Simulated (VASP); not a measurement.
Set up this calculation in VASP 6.6.1, as the native input.

* Task: single point
* Functional: PBE
* Potentials or basis: VASP PAW PBE potentials, release 64 (Ac, Sb)
* Cutoff: 520 eV
* k mesh: 8 × 8 × 6
* Occupations: gaussian, width 0.05 eV
* Spin: no spin polarisation
* Dipole correction: no
* Further INCAR settings: ALGO = Normal; EDIFF = 1e-07; NBANDS = 24

The structure of AcSb lies in POSCAR:

```
AcSb
1.0
    5.7582301850      0.0000000000      0.0000000000
   -2.8791150925      4.9867736211      0.0000000000
    0.0000000000      0.0000000000      6.7414107346
Ac Sb
2 2
Direct
    0.6666666667      0.3333333333      0.0625334548
    0.3333333333      0.6666666667      0.5625334548
    0.6666666667      0.3333333333      0.5626665452
    0.3333333333      0.6666666667      0.0626665452
```

One way to write it, as run:

INCAR

```
SYSTEM = AcSb
PREC     = Accurate       ! precision mode
ENCUT    = 520            ! plane-wave cutoff, eV
EDIFF    = 1E-7           ! SCF threshold, eV
ISMEAR   = 0              ! smearing method
SIGMA    = 0.05           ! smearing width, eV
LREAL    = .FALSE.        ! projectors in reciprocal space
LASPH    = .TRUE.         ! aspherical terms in the spheres
NELM     = 100            ! most SCF steps
ALGO     = Normal         ! electronic algorithm
ISIF     = 2              ! what is computed and relaxed
LWAVE    = .FALSE.        ! write WAVECAR
LCHARG   = .FALSE.        ! write CHGCAR
GGA      = PE             ! functional
NBANDS   = 24             ! bands
```

KPOINTS

```
regular mesh
0
G
  8 8 6
  0 0 0
```

Potentials or basis: VASP PAW PBE potentials, release 64 (Ac, Sb).

Launch:

```bash
$ cat potpaw_PBE.64/Ac/POTCAR potpaw_PBE.64/Sb/POTCAR > POTCAR
$ mpirun -np 1 vasp_std > vasp.out
```

It gave:

```
Pressure               : -0.2 GPa
Band gap on the k mesh : 0.16 eV (least direct gap 0.53 eV)
```

Caveat: spin-orbit coupling is left out, which moves the levels of the heavy elements.

Wall time 2.2 min on 1 thread of Intel(R) Xeon(R) 6975P-C (Granite Rapids), on a shared host, peak memory 0.46 GiB.
